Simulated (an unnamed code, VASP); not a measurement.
Cs3Tl2Cl9 in VASP and in the unnamed code

```xyz
28
Lattice="6.3978 3.6938 6.0992 -6.3978 3.6938 6.0992 0.0000 -7.3876 6.0992" Properties=species:S:1:pos:R:3 pbc="T T T"
Cs    2.0786   -3.6938    7.6240
Cs    2.1596    3.6470    7.6240
Cs   -4.2382    0.0468    7.6240
Cs   -2.0786    3.6938   10.6736
Cs    4.2382   -0.0468   10.6736
Cs   -2.1596   -3.6470   10.6736
Tl    0.0000    0.0000   15.5986
Tl    0.0000    0.0000   11.8477
Tl    0.0000    0.0000    2.6990
Tl    0.0000    0.0000    6.4498
Cl    2.0218    0.0000   13.7232
Cl   -1.0109    1.7509   13.7232
Cl   -1.0109   -1.7509   13.7232
Cl   -2.0218    0.0000    4.5744
Cl    1.0109    1.7509    4.5744
Cl    1.0109   -1.7509    4.5744
Cl   -5.3164   -1.7005   10.6068
Cl    4.1308   -3.7539   10.6068
Cl    1.1855    5.4544   10.6068
Cl    1.0814   -1.9933   10.7404
Cl   -2.2670    0.0601   10.7404
Cl    1.1855    1.9332   10.7404
Cl    5.3164    1.7005    7.6908
Cl   -1.1855   -5.4544    7.6908
Cl   -4.1308    3.7539    7.6908
Cl   -1.0814    1.9933    7.5572
Cl    2.2670   -0.0601    7.5572
Cl   -1.1855   -1.9332    7.5572
```

Alike in both runs: functional PBE; k mesh 3 × 3 × 3; occupations fermi-dirac, width 0.02 eV; no spin polarisation.

The unnamed code relaxed the structure, and its values are those at the end. VASP's run is a single point on that final structure, the one shown.

```csv
,VASP,unnamed code
version,VASP 6.6.1,unnamed code
potentials or method,"VASP PAW PBE potentials, release 64 (Cs_sv, Tl_d, Cl)","plane-wave PAW, scalar-relativistic"
plane-wave cutoff (eV),520,420
valence electrons in the cell,232,232
```

|  | VASP | unnamed code | unnamed code less VASP |
| --- | --- | --- | --- |
| gap on the k mesh at the Fermi level (eV) | 2.10 | 2.10 | 0.000 |
| pressure (GPa) | 1.4 | 1.5 | +0.05 |
| rms of the force components (eV/Å) | 0.010 | 0.009 | -0.0006 |

The unnamed code's warnings: stress scf threshold loose.

Spin-orbit coupling is off throughout.

Time and hardware:

- unnamed code: 134 s of wall time on 2 threads of an Arm Neoverse V1, started by `dft run input.yaml --threads 2 --pin off --max-ram 5120MiB --backend cpu --events-out ev --progress --plain --runs-dir out`.

Each run was timed once on a shared host, so it is rough. The unnamed code's time covers its whole relaxation, of 4 steps. The unnamed code was a development build. These times show the scale of the cost.
